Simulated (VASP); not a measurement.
# BeTe in VASP: notebook

The runs below take BeTe through single point, with PBE.

All numbers are computed with VASP 6.6.1; they aren't measurements. Logs are shortened: lines on timing, memory, paths and dates and some standing lists are left out, and cuts for length are marked.

### 1 The cell of the first run

It takes space group F-43m (No. 216, cubic). Conventional cell: a = 5.540 Å, b = 5.540 Å, c = 5.540 Å, α = 90.00°, β = 90.00°, γ = 90.00°. Within 3.2 Å of Be (site symmetry -43m) lie 4 Te at 2.40 Å. Te (site symmetry -43m) has 4 Be at 2.40 Å within 3.2 Å.

### 2 Single point, PBE

File INCAR:

```
  PREC = Accurate
  ENCUT = 600
  EDIFF = 1E-6
  ISMEAR = 0
  SIGMA = 0.01
  LREAL = False
  LASPH = True
  NELM = 120
  ALGO = Normal
  ISIF = 2
  LWAVE = False
  LCHARG = False
  GGA = PE
  NBANDS = 11
  GGA_COMPAT = False
```

File KPOINTS:

```
Automatic mesh
0
Gamma
  4 4 4
```

File POSCAR:

```
BeTe
1.0
    0.0000000000      2.7700000000      2.7700000000
    2.7700000000      0.0000000000      2.7700000000
    2.7700000000      2.7700000000      0.0000000000
Be Te
1 1
Direct
    0.0000000000      0.0000000000      0.0000000000
    0.2500000000      0.2500000000      0.2500000000
```

Potentials or basis: VASP PAW PBE potentials, release 64 (Be, Te).

Started as:

```sh
$ cat potpaw_PBE.64/Be/POTCAR potpaw_PBE.64/Te/POTCAR > POTCAR
$ mpirun -np 1 vasp_std > vasp.out
```

OUTCAR:

```text
PREC = Accurate
   ENCUT = 600
   EDIFF = 1E-6
   ISMEAR = 0
   LREAL = False
   LASPH = True
   NELM = 120
   ISIF = 2
   GGA = PE

 ion  position               nearest neighbor table
   1  0.000  0.000  0.000-   2 2.40   2 2.40   2 2.40   2 2.40
   2  0.250  0.250  0.250-   1 2.40   1 2.40   1 2.40   1 2.40

  LATTYP: Found a face centered cubic cell.
 ALAT       =     5.5400000000

  Lattice vectors:

 A1 = (   0.0000000000,   2.7700000000,   2.7700000000)
 A2 = (   2.7700000000,   0.0000000000,   2.7700000000)
 A3 = (   2.7700000000,   2.7700000000,   0.0000000000)

Analysis of symmetry for initial positions (statically):
=====================================================================
 Subroutine PRICEL returns:
 Original cell was already a primitive cell.

 Routine SETGRP: Setting up the symmetry group for a
 face centered cubic supercell.

 Subroutine GETGRP returns: Found 24 space group operations
 (whereof 24 operations were pure point group operations)
 out of a pool of 48 trial point group operations.

The static configuration has the point symmetry T_d .

Analysis of symmetry for dynamics (positions and initial velocities):
=====================================================================
 Subroutine PRICEL returns:
 Original cell was already a primitive cell.

 Routine SETGRP: Setting up the symmetry group for a
 face centered cubic supercell.

 Subroutine GETGRP returns: Found 24 space group operations
 (whereof 24 operations were pure point group operations)
 out of a pool of 48 trial point group operations.

The dynamic configuration has the point symmetry T_d .

 Subroutine INISYM returns: Found 24 space group operations
 (whereof 24 operations are pure point group operations),
 and found     1 'primitive' translations

----------------------------------------------------------------------------------------

                                     Primitive cell

  volume of cell :      42.5079

  direct lattice vectors                    reciprocal lattice vectors
     0.000000000  2.770000000  2.770000000    -0.180505415  0.180505415  0.180505415
     2.770000000  0.000000000  2.770000000     0.180505415 -0.180505415  0.180505415
     2.770000000  2.770000000  0.000000000     0.180505415  0.180505415 -0.180505415

  length of vectors
     3.917371568  3.917371568  3.917371568     0.312644550  0.312644550  0.312644550

  position of ions in fractional coordinates (direct lattice)
     0.000000000  0.000000000  0.000000000
     0.250000000  0.250000000  0.250000000

  ion indices of the primitive-cell ions
   primitive index   ion index
                 1           1
                 2           2

----------------------------------------------------------------------------------------

 KPOINTS: Automatic mesh

Automatic generation of k-mesh.
 Grid dimensions read from file:
 generate k-points for:    4    4    4

 Generating k-lattice:

  Cartesian coordinates                     Fractional coordinates (reciprocal lattice)
    -0.045126354  0.045126354  0.045126354     0.250000000  0.000000000  0.000000000
     0.045126354 -0.045126354  0.045126354     0.000000000  0.250000000  0.000000000
     0.045126354  0.045126354 -0.045126354     0.000000000  0.000000000  0.250000000

  Length of vectors
     0.078161138  0.078161138  0.078161138

  Shift w.r.t. Gamma in fractional coordinates (k-lattice)
     0.000000000  0.000000000  0.000000000

 Subroutine IBZKPT returns following result:
 ===========================================

 Found      8 irreducible k-points:

 Following reciprocal coordinates:
            Coordinates               Weight
  0.000000  0.000000  0.000000      1.000000
  0.250000  0.000000  0.000000      8.000000
  0.500000  0.000000  0.000000      4.000000
  0.250000  0.250000  0.000000      6.000000
  0.500000  0.250000  0.000000     24.000000
 -0.250000  0.250000  0.000000     12.000000
  0.500000  0.500000  0.000000      3.000000
 -0.250000  0.500000  0.250000      6.000000
   k-points           NKPTS =      8   k-points in BZ     NKDIM =      8   number of bands    NBANDS=     11
   number of dos      NEDOS =    301   number of ions     NIONS =      2
   total plane-waves  NPLWV =  32768
   dimension x,y,z NGX =    32 NGY =   32 NGZ =   32
   dimension x,y,z NGXF=    64 NGYF=   64 NGZF=   64
   ions per type =               1   1
   NGX,Y,Z   is equivalent  to a cutoff of  13.58, 13.58, 13.58 a.u.
   NGXF,Y,Z  is equivalent  to a cutoff of  27.16, 27.16, 27.16 a.u.
 SYSTEM =  unknown system
   PREC   = accura    normal or accurate (medium, high low for compatibility)
   ISTART =      0    job   : 0-new  1-cont  2-samecut
   ICHARG =      2    charge: 1-file 2-atom 10-const
   ISPIN  =      1    spin polarized calculation?
   LNONCOLLINEAR =      F non collinear calculations
   LSORBIT =      F    spin-orbit coupling
   LASPH  =      T    aspherical Exc in radial PAW
   ENCUT  =  600.0 eV  44.10 Ry    6.64 a.u.   7.82  7.82  7.82*2*pi/ulx,y,z
   NELM   =    120;   NELMIN=  2; NELMDL= -5     # of ELM steps
   EDIFF  = 0.1E-05   stopping-criterion for ELM
   LREAL  =      F    real-space projection
   EDIFFG = 0.1E-04   stopping-criterion for IOM
   NSW    =      0    number of steps for IOM
   IBRION =     -1    ionic relax: 0-MD 1-quasi-New 2-CG
   NFREE  =      0    steps in history (QN), initial steepest desc. (CG)
   ISIF   =      2    stress and relaxation
   ISYM   =      2    0-nonsym 1-usesym 2-fastsym
   POTIM  = 0.5000    time-step for ionic-motion
   TEBEG  =    0.0;   TEEND  =   0.0 temperature during run
   PSTRESS=    0.0 pullay stress
   NELECT =       8.0000    total number of electrons
   NUPDOWN=      -1.0000    fix difference up-down
   EMIN   =  10.00;   EMAX   =-10.00  energy-range for DOS
   EFERMI =   0.00;   METHOD = LEGACY
   ISMEAR =     0;   SIGMA  =   0.01  broadening in eV -4-tet -1-fermi 0-gaus
   EFERMI_NEDOS =   21; number of points for ismear=-14 and -15
   IALGO  =     38    algorithm
   IMIX   =      4    mixing-type and parameters
     AMIX     =   0.40;   BMIX     =  1.00
     AMIX_MAG =   1.60;   BMIX_MAG =  1.00
  volume/ion in A,a.u.               =      21.25       143.43
  Fermi-wavevector in a.u.,A,eV,Ry     =   0.938170  1.772885 11.975354  0.880164
  Thomas-Fermi vector in A             =   2.065355
   LORBIT       =      0    0 simple, 1 ext, 2 COOP (PROOUT), +10 PAW based schemes
   GGA     = PE    functional components
   LHFCALC =     F    Hartree Fock is set to
   AEXX    =    0.0000 exact exchange contribution
   IVDW    =     0    specifies the selected vdW correction
   LEPSILON=     F    determine dielectric tensor
   LRPA    =     F    only Hartree local field effects (RPA)
 non-spin polarized calculation
 Gauss-broadening in eV      SIGMA  =   0.01
  energy-cutoff  :      600.00
  volume of cell :       42.51
 maximum number of plane-waves:      1428
   NGX = 15   NGY = 15   NGZ = 15

 number of electron       8.0000000 magnetization

 Free energy of the ion-electron system (eV)
  ---------------------------------------------------
  ext. energy  EPLUGINS =         0.00000000
  ---------------------------------------------------
  free energy    TOTEN  =        -7.49966127 eV

  energy without entropy =       -7.49966127  energy(sigma->0) =       -7.49966127

 E-fermi :   5.7348     XC(G=0):  -9.2429

 val. band max:        5.6873081711   @ k =   0.0000   0.0000   0.0000
 cond. band min:       7.5250033356   @ k =   0.5000   0.5000   0.0000
 fundamental gap:      1.8376951645
 Fermi energy:         5.7347646715

 k-point     1 :       0.0000    0.0000    0.0000
  band No.  band energies     occupation
      1      -6.9465      2.00000
      2       5.6873      2.00000
      3       5.6873      2.00000
      4       5.6873      2.00000
      5       9.2393      0.00000
      6       9.2393      0.00000
      7       9.2393      0.00000
      8       9.8780      0.00000
      9      14.0681      0.00000
     10      16.0240      0.00000
     11      16.0240      0.00000

 k-point     2 :       0.2500    0.0000    0.0000
  band No.  band energies     occupation
      1      -6.3464      2.00000
      2       2.1892      2.00000
      3       4.9541      2.00000
      4       4.9541      2.00000
      5       9.1063      0.00000
      6      10.1632      0.00000
      7      10.1632      0.00000
      8      12.9678      0.00000
      9      14.7510      0.00000
     10      14.7510      0.00000
     11      14.8250      0.00000

 k-point     3 :       0.5000    0.0000    0.0000
  band No.  band energies     occupation
      1      -5.4703      2.00000
      2      -0.1865      2.00000
      3       4.4657      2.00000
      4       4.4657      2.00000
      5       8.8911      0.00000
      6      10.2398      0.00000
      7      10.2398      0.00000
      8      13.4744      0.00000
      9      16.8452      0.00000
     10      17.3682      0.00000
     11      17.3682      0.00000

 k-point     4 :       0.2500    0.2500    0.0000
  band No.  band energies     occupation
      1      -6.1418      2.00000
      2       2.6859      2.00000
      3       3.8683      2.00000
      4       3.8683      2.00000
      5       8.1990      0.00000
      6      10.0904      0.00000
      7      12.2538      0.00000
      8      12.2538      0.00000
      9      14.6951      0.00000
     10      16.6326      0.00000
     11      17.0155      0.00000

 k-point     5 :       0.5000    0.2500    0.0000
  band No.  band energies     occupation
      1      -5.2405      2.00000
      2       0.5680      2.00000
      3       2.4938      2.00000
      4       3.5119      2.00000
      5       8.5750      0.00000
      6      11.2552      0.00000
      7      12.3848      0.00000
      8      12.6285      0.00000
      9      16.2594      0.00000
     10      17.6407      0.00000
     11      18.4073      0.00000

 k-point     6 :      -0.2500    0.2500    0.0000
  band No.  band energies     occupation
      1      -5.5578      2.00000
      2       1.1005      2.00000
      3       2.2935      2.00000
      4       4.3829      2.00000
      5       9.4336      0.00000
      6      11.2554      0.00000
      7      11.9572      0.00000
      8      12.5078      0.00000
      9      14.1014      0.00000
     10      15.7431      0.00000
     11      18.3670      0.00000

 k-point     7 :       0.5000    0.5000    0.0000
  band No.  band energies     occupation
      1      -4.9259      2.00000
      2       0.2928      2.00000
      3       2.8466      2.00000
      4       2.8466      2.00000
      5       7.5250      0.00000
      6       8.2701      0.00000
      7      15.7010      0.00000
      8      15.7011      0.00000
      9      17.5174      0.00000
     10      19.2440      0.00000
     11      19.3313      0.00000

 k-point     8 :      -0.2500    0.5000    0.2500
  band No.  band energies     occupation
      1      -4.8852      2.00000
      2       0.8732      2.00000
      3       1.7165      2.00000
      4       2.2283      2.00000
      5      10.9906      0.00000
      6      11.1791      0.00000
      7      11.3350      0.00000
      8      12.0520      0.00000
      9      16.8237      0.00000
     10      17.7934      0.00000
     11      18.7362      0.00000

------------------------ aborting loop because EDIFF is reached ----------------------------------------

  FORCE on cell =-STRESS in cart. coord.  units (eV):
  Direction    XX          YY          ZZ          XY          YZ          ZX
  --------------------------------------------------------------------------------------
  -------------------------------------------------------------------------------------
  Total        1.3173762      1.3173762      1.3173762      0.0000000     -0.0000000      0.0000000
  in kB       49.6536401     49.6536401     49.6536401      0.0000000     -0.0000000      0.0000000
  external PRESSURE =      49.6536401 kB  Pullay stress =       0.0000000 kB

 VOLUME and BASIS-vectors are now :
 -----------------------------------------------------------------------------
  energy-cutoff  :      600.00
  volume of cell :       42.51
      direct lattice vectors                 reciprocal lattice vectors
     0.000000000  2.770000000  2.770000000    -0.180505415  0.180505415  0.180505415
     2.770000000  0.000000000  2.770000000     0.180505415 -0.180505415  0.180505415
     2.770000000  2.770000000  0.000000000     0.180505415  0.180505415 -0.180505415

 POSITION                                       TOTAL-FORCE (eV/Angst)
 -----------------------------------------------------------------------------------
      0.00000      0.00000      0.00000        -0.000000     -0.000000     -0.000000
      1.38500      1.38500      1.38500         0.000000      0.000000      0.000000
 -----------------------------------------------------------------------------------
    total drift:                                0.000000      0.000000      0.000000

  FREE ENERGIE OF THE ION-ELECTRON SYSTEM (eV)
  ---------------------------------------------------
  free  energy   TOTEN  =        -7.4996612693 eV

  energy  without entropy=       -7.4996612693  energy(sigma->0) =       -7.49966127
```

Run time: 3.9 s. Hardware: 1 thread of Intel Xeon 6975P-C (Granite Rapids), shared host; peak memory 0.16 GiB.

Results:

* Free energy: -7.4997 eV
* Pressure: 5.0 GPa
* Band gap on the k mesh: 1.84 eV, indirect (least direct gap 3.55 eV)

Levels at points of the mesh, in eV from the valence-band top:
```tsv
k point	band 1	band 2	band 3	band 4	band 5	band 6	band 7	band 8
(0.00, 0.00, 0.00)	-12.63	0.00	0.00	0.00	3.55	3.55	3.55	4.19
(0.50, 0.00, 0.00)	-11.16	-5.87	-1.22	-1.22	3.20	4.55	4.55	7.79
(0.50, 0.50, 0.00)	-10.61	-5.39	-2.84	-2.84	1.84	2.58	10.01	10.01
```

Caveat: the k points lie up to 0.49 Å⁻¹ apart; spin-orbit coupling is left out, which moves the levels of the heavy elements. A k mesh can miss the band edges.

### 3 Single point, PBE

File INCAR:

```
SYSTEM = BeTe
PREC = Accurate
ENCUT = 600
EDIFF = 1E-6
ISMEAR = 0
SIGMA = 0.01
LREAL = .FALSE.
LASPH = .TRUE.
NELM = 120
ALGO = Normal
ISIF = 2
LWAVE = .FALSE.
LCHARG = .FALSE.
GGA = PE
NBANDS = 11
GGA_COMPAT = .FALSE.
```

File KPOINTS:

```
Automatic mesh
0
G
  4 4 4
  0 0 0
```

POSCAR: that of step 2 with these lines changed.

```diff
@@ -8,3 +8,3 @@
 Direct
-    0.0000000000      0.0000000000      0.0000000000
+    0.0000000000      0.0000000000      0.0150000000
     0.2500000000      0.2500000000      0.2500000000
```

Potentials or basis: VASP PAW PBE potentials, release 64 (Be, Te).

Started as:

```sh
$ cat potpaw_PBE.64/Be/POTCAR potpaw_PBE.64/Te/POTCAR > POTCAR
$ mpirun -np 1 vasp_std > vasp.out
```

Wall time 6.7 s (1 thread of Intel Xeon 6975P-C (Granite Rapids), shared host); peak memory 0.17 GiB.

Results (log left out):

```yaml
Free_energy: -7.4862 eV
Pressure: 5.1 GPa
Largest_force: 0.461 eV/Å
Band_gap_on_the_k_mesh: 1.65 eV, indirect (least direct gap 3.26 eV)
```

Forces in eV/Å, atoms in the order of the input:
```
Be  -0.325 -0.325 -0.041
Te   0.325  0.325  0.041
```

Stress tensor (GPa, compression positive):
```
5.05 0.12 0.94
0.12 5.05 0.94
0.94 0.94 5.10
```

Levels at points of the mesh, in eV from the valence-band top:
```csv
k point,band 1,band 2,band 3,band 4,band 5,band 6,band 7,band 8,band 9
"(0.00, 0.00, 0.00)",-12.82,-0.38,-0.18,0.00,3.26,3.36,3.50,4.01,8.19
"(0.50, 0.00, 0.00)",-11.34,-6.06,-1.55,-1.25,3.01,4.16,4.59,7.60,10.97
"(0.00, 0.00, 0.50)",-11.35,-5.99,-1.52,-1.34,2.99,4.18,4.44,7.55,11.19
"(0.50, 0.50, 0.50)",-11.33,-6.13,-1.46,-1.30,3.05,4.31,4.56,7.66,10.74
"(0.50, 0.50, 0.00)",-10.80,-5.58,-3.02,-3.01,1.65,2.39,9.83,9.85,11.61
"(0.00, 0.50, 0.50)",-10.80,-5.58,-3.08,-2.97,1.65,2.40,9.76,9.91,11.61
```

Caveat: the k points lie up to 0.49 Å⁻¹ apart; spin-orbit coupling is left out, which moves the levels of the heavy elements. A hybrid or GW would open this gap; PBE tends to underestimate it.

### 4 Single point, PBE

File INCAR:

```
PREC = Accurate
ENCUT = 600
EDIFF = 1E-6
ISMEAR = 0
SIGMA = 0.01
LREAL = F
LASPH = T
NELM = 120
ALGO = Normal
ISIF = 2
LWAVE = F
LCHARG = F
GGA = PE
NBANDS = 11
GGA_COMPAT = F
```

File KPOINTS:

```
regular mesh
0
Gamma
  4 4 4
```

POSCAR: that of step 3 with these lines changed.

```diff
@@ -8,3 +8,3 @@
 Direct
-    0.0000000000      0.0000000000      0.0150000000
+    0.0000000000      0.0000000000      0.0300000000
     0.2500000000      0.2500000000      0.2500000000
```

Started as:

```sh
$ cat potpaw_PBE.64/Be/POTCAR potpaw_PBE.64/Te/POTCAR > POTCAR
$ mpirun -np 1 vasp_std > vasp.out
```

Wall time 5.6 s (1 thread of Intel Xeon 6975P-C (Granite Rapids), shared host); peak memory 0.16 GiB.

Results (log left out):

* Free energy: -7.4457 eV
* Pressure: 5.4 GPa
* Largest force: 0.935 eV/Å
* Band gap on the k mesh: 1.46 eV, indirect (least direct gap 3.01 eV)

Forces in eV/Å, atoms in the order of the input:
```
Be  -0.651 -0.651 -0.165
Te   0.651  0.651  0.165
```

Stress tensor (GPa, compression positive):
```
5.32 0.49 1.89
0.49 5.32 1.89
1.89 1.89 5.53
```

Levels at points of the mesh, in eV from the valence-band top:
```
           k point  band 2  band 3  band 4  band 5  band 6  band 7
(0.00, 0.00, 0.00)   -0.74   -0.33    0.00    3.01    3.18    3.48
(0.50, 0.00, 0.00)   -6.22   -1.85   -1.26    2.82    3.79    4.66
(0.00, 0.00, 0.50)   -6.08   -1.80   -1.44    2.79    3.83    4.35
(0.50, 0.50, 0.50)   -6.36   -1.68   -1.36    2.92    4.10    4.58
(0.50, 0.50, 0.00)   -5.76   -3.19   -3.15    1.46    2.21    9.66
(0.00, 0.50, 0.50)   -5.74   -3.29   -3.08    1.46    2.25    9.53
```

Caveat: the k points lie up to 0.49 Å⁻¹ apart; spin-orbit coupling is left out, which moves the levels of the heavy elements. A k mesh can miss the band edges.
